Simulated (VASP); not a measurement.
Write the native input for VASP 6.6.1 that does the following.

```yaml
Task: single point
Functional: PBE
Potentials_or_basis: VASP PAW PBE potentials, release 64 (Dy_3, Mg, F), 4f in core
Cutoff: 600 eV
k_mesh: 6 × 6 × 4
Occupations: gaussian, width 0.2 eV
Spin: no spin polarisation
Dipole_correction: no
Mended: yes
Further_INCAR_settings: ALGO = Normal; EDIFF = 1e-06; NBANDS = 16
```

The structure of DyMgF lies in POSCAR:

```
DyMgF
1.0
    3.4774939121      0.0000000025      0.0000000000
   -1.7387469582      3.0115980681      0.0000000000
    0.0000000000      0.0000000000      6.4341594616
Dy Mg F
1 1 1
Direct
    0.0000000000      0.0000000000      0.0000000000
    0.6666666667      0.3333333333      0.5000000000
    0.3333333333      0.6666666667      0.5000000000
```

The cell was built from a structure type or drawn by symmetry, and may not be a known phase.

The input as run:

INCAR

```
SYSTEM = DyMgF
PREC     = Accurate       ! precision mode
ENCUT    = 600            ! plane-wave cutoff, eV
EDIFF    = 1E-6           ! SCF threshold, eV
ISMEAR   = 0              ! smearing method
SIGMA    = 0.2            ! smearing width, eV
LREAL    = .FALSE.        ! projectors in reciprocal space
LASPH    = .TRUE.         ! aspherical terms in the spheres
NELM     = 200            ! most SCF steps
ALGO     = Normal         ! electronic algorithm
ISIF     = 2              ! what is computed and relaxed
LWAVE    = .FALSE.        ! write WAVECAR
LCHARG   = .FALSE.        ! write CHGCAR
GGA      = PE             ! functional
NBANDS   = 16             ! bands
GGA_COMPAT= .FALSE.      
LMAXMIX  = 6              ! l up to which the mixer works
```

KPOINTS

```
Automatic mesh
0
G
  6 6 4
  0 0 0
```

Potentials or basis: VASP PAW PBE potentials, release 64 (Dy_3, Mg, F), 4f in core.

Launch:

```bash
$ cat potpaw_PBE.64/Dy_3/POTCAR potpaw_PBE.64/Mg/POTCAR potpaw_PBE.64/F/POTCAR > POTCAR
$ mpirun -np 1 vasp_std > vasp.out
```

It gave:

- Pressure: 0.1 GPa
- Band gap on the k mesh: zero (bands 9 and 10 overlap by 0.29 eV)

Caveat: spin-orbit coupling is left out, which moves the levels of the heavy elements; the 4f electrons are frozen in the core, so they carry no moment and show no levels; the run has no spin polarisation.

Wall time 12 s on 1 thread of AMD EPYC 9R45 96-Core Processor (Zen 5) (shared host), peak memory 0.18 GiB.
